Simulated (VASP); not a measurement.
Input of a VASP 6.6.1 run:

File INCAR:

```
SYSTEM = AlNi
ALGO = Normal
EDIFF = 1E-6
EDIFFG = -0.005
ENCUT = 600
GGA = PS
IBRION = 2
ISIF = 3
ISMEAR = -1
ISPIN = 2
LASPH = .TRUE.
LCHARG = .FALSE.
LMAXMIX = 4
LORBIT = 11
LREAL = .FALSE.
LWAVE = .FALSE.
MAGMOM = 1 0
NELM = 150
NSW = 80
PREC = Accurate
PSTRESS = 50.0
SIGMA = 0.05
```

The input KPOINTS:

```
k-points
0
G
  10 10 9
  0 0 0
```

File POSCAR:

```
AlNi
1.0
    1.9386940000     -1.9531901500      0.0000000000
    1.9386940000      1.9531901500      0.0000000000
    0.0000000000      0.0000000000      3.0994300413
Ni Al
1 1
Direct
    0.5000000000      0.5000000000      0.5000000000
    0.0000000000      0.0000000000      0.0000000000
```

Potentials or basis: VASP PAW PBE potentials, release 64 (Ni, Al).

Run with:

```console
$ cat potpaw_PBE.64/Ni/POTCAR potpaw_PBE.64/Al/POTCAR > POTCAR
$ mpirun -np 1 vasp_std > vasp.out
```

What does it give for the relaxed volume?

11.41 Å³/atom.

What does it give for the space group after relaxing (to 0.1 Å)?

Pm-3m (No. 221).

Predict the net moment.

0.00 μB per cell.

Final structure:
```yaml
crystal:
  lattice:
    - [2.00573, -2.00582, 0.00000]
    - [2.00573, 2.00582, 0.00000]
    - [0.00000, 0.00000, 2.83632]
  atoms:
    - { symbol: Ni, position: [0.50000, 0.50000, 0.50000] }
    - { symbol: Al, position: [0.00000, 0.00000, 0.00000] }
```

Caveat: the cell is relaxed towards a set pressure, so the run minimises the enthalpy, not the energy; the moments typed at the start vanished in this run; the PAW data sets were made with another functional, which shifts forces and pressure a little.

Timing: the PBEsol cell relaxation behind this (2 atoms in its input) took 4.7 min on one MPI rank of AMD EPYC 9R45 (Zen 5). The host was shared with other jobs, which can slow a run.
